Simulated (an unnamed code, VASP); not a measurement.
# SnGe2 in VASP and in the unnamed code

```
Sn Ge
1.0
     4.59183    0.00000    0.00000
    -2.29591    3.97664    0.00000
     0.00000    0.00000    3.82754
Sn Ge
1 2
Direct
  0.00000 0.00000 0.00000
  0.33333 0.66667 0.50000
  0.66667 0.33333 0.50000
```

Change from the starting cell: species swapped into the ScB2 type (P6/mmm, No. 191).

Alike in both runs: functional PBE; k mesh 6 × 6 × 4; occupations gaussian, width 0.1 eV; no spin polarisation.

The unnamed code relaxed the structure, and its values are those at the end. VASP's run is a single point on that final structure, the one shown.

|  | VASP | unnamed code |
| --- | --- | --- |
| version | VASP 6.6.1 | unnamed code |
| potentials or method | VASP PAW PBE potentials, release 64 (Sn_d, Ge_d) | scalar-relativistic, plane waves, PAW |
| plane-wave cutoff (eV) | 520 | 420 |
| valence electrons in the cell | 42 | 42 |

|  | VASP | unnamed code | unnamed code less VASP |
| --- | --- | --- | --- |
| gap on the k mesh at the Fermi level (eV) | none | none | - |
| pressure (GPa) | 0.0 | -0.1 | -0.06 |

A gap of «none» marks a metal or a gap that the smearing closes. With one functional, cell and mesh, what is left measures potentials, basis and numerics.

The k mesh is coarse, so the values compare programs but aren't converged.

Run times:

|  | VASP | unnamed code |
| --- | --- | --- |
| wall time | not given | 73 s |
| run on | 1 core | 1 thread |
| processor | Intel Xeon Platinum 8259CL (Skylake/Cascade Lake) | Intel Xeon at 2.5 GHz (Skylake/Cascade Lake) |
| launch command | `mpirun -np 1 vasp_std > vasp.out` | `dft run input.yaml --threads 1 --pin off --max-ram 2560MiB --backend cpu --events-out ev --progress --plain --runs-dir out` |

Each run was timed once on a shared host, so it is rough. The unnamed code's time covers its whole relaxation, of 16 steps. The unnamed code was a development build. These times show the scale of the cost.
